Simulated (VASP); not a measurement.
Here is a VASP 6.6.1 calculation.

File POSCAR:

```
SiO2
1.0
    5.1661118335      0.0000000000      0.0000000000
   -2.5830559167      4.4739840866      0.0000000000
    0.0000000000      0.0000000000      5.6320763655
Si O
3 6
Direct
    0.5000000000      0.5000000000      0.3333333333
    0.0000000000      0.5000000000      0.6666666667
    0.5000000000      0.0000000000      0.0000000000
    0.2127797427      0.7872202573      0.8333333333
    0.4255594853      0.2127797427      0.1666666667
    0.2127797427      0.4255594853      0.5000000000
    0.7872202573      0.2127797427      0.8333333333
    0.5744405147      0.7872202573      0.1666666667
    0.7872202573      0.5744405147      0.5000000000
```

The input INCAR.step1:

```
SYSTEM = SiO2
PREC     = Accurate       ! precision mode
ENCUT    = 660            ! plane-wave cutoff, eV
ISMEAR   = 0              ! smearing method
SIGMA    = 0.02           ! smearing width, eV
LREAL    = .FALSE.        ! projectors in reciprocal space
LASPH    = .TRUE.         ! aspherical terms in the spheres
NELM     = 120            ! most SCF steps
NBANDS   = 34             ! bands
GGA      = PE             ! functional
ALGO     = Normal         ! electronic algorithm
EDIFF    = 1E-5           ! SCF threshold, eV
LWAVE    = .TRUE.         ! write WAVECAR
LCHARG   = .FALSE.        ! write CHGCAR
GGA_COMPAT= .FALSE.
```

INCAR.step2

```
SYSTEM = SiO2
PREC     = Accurate       ! precision mode
ENCUT    = 660            ! plane-wave cutoff, eV
EDIFF    = 1E-6           ! SCF threshold, eV
ISMEAR   = 0              ! smearing method
SIGMA    = 0.02           ! smearing width, eV
LREAL    = .FALSE.        ! projectors in reciprocal space
LASPH    = .TRUE.         ! aspherical terms in the spheres
NELM     = 120            ! most SCF steps
ALGO     = Normal         ! electronic algorithm
ISIF     = 2              ! what is computed and relaxed
LWAVE    = .FALSE.        ! write WAVECAR
LCHARG   = .FALSE.        ! write CHGCAR
METAGGA  = R2SCAN         ! meta-GGA
LMIXTAU  = .TRUE.       
NBANDS   = 34             ! bands
ISTART   = 1            
GGA_COMPAT= .FALSE.
```

Contents of KPOINTS:

```
Automatic mesh
0
G
  6 6 4
  0 0 0
```

Potentials or basis: VASP PAW PBE potentials, release 64 (Si, O).

The run is started by

```sh
$ cat potpaw_PBE.64/Si/POTCAR potpaw_PBE.64/O/POTCAR > POTCAR
$ cp INCAR.step1 INCAR
$ mpirun -np 1 vasp_std > vasp.out
$ cp INCAR.step2 INCAR
$ mpirun -np 1 vasp_std > vasp.out
```

**Question.** Estimate the largest force.

**Answer.** 0.009 eV/Å.

**Question.** Estimate the band gap on the k mesh.

**Answer.** 6.02 eV (least direct gap 6.25 eV).

**Question.** Predict the pressure.

**Answer.** -7.9 GPa.

Forces in eV/Å, atoms in the order of the input:
```
Si   0.000  0.000  0.000
Si   0.000  0.000  0.000
Si   0.000  0.000  0.000
O    0.008 -0.005  0.000
O    0.008  0.005  0.000
O    0.000  0.009  0.000
O   -0.008  0.005  0.000
O   -0.008 -0.005  0.000
O    0.000 -0.009  0.000
```

Caveat: the cell stands under tension; the PAW data sets were made with another functional, which shifts forces and pressure a little. A k mesh can miss the band edges.

The r2SCAN single point behind this (9 atoms in its input) took 5.2 min of wall time on one MPI rank of AMD EPYC 9R45 (Zen 5). The host was shared, so the time is rough.
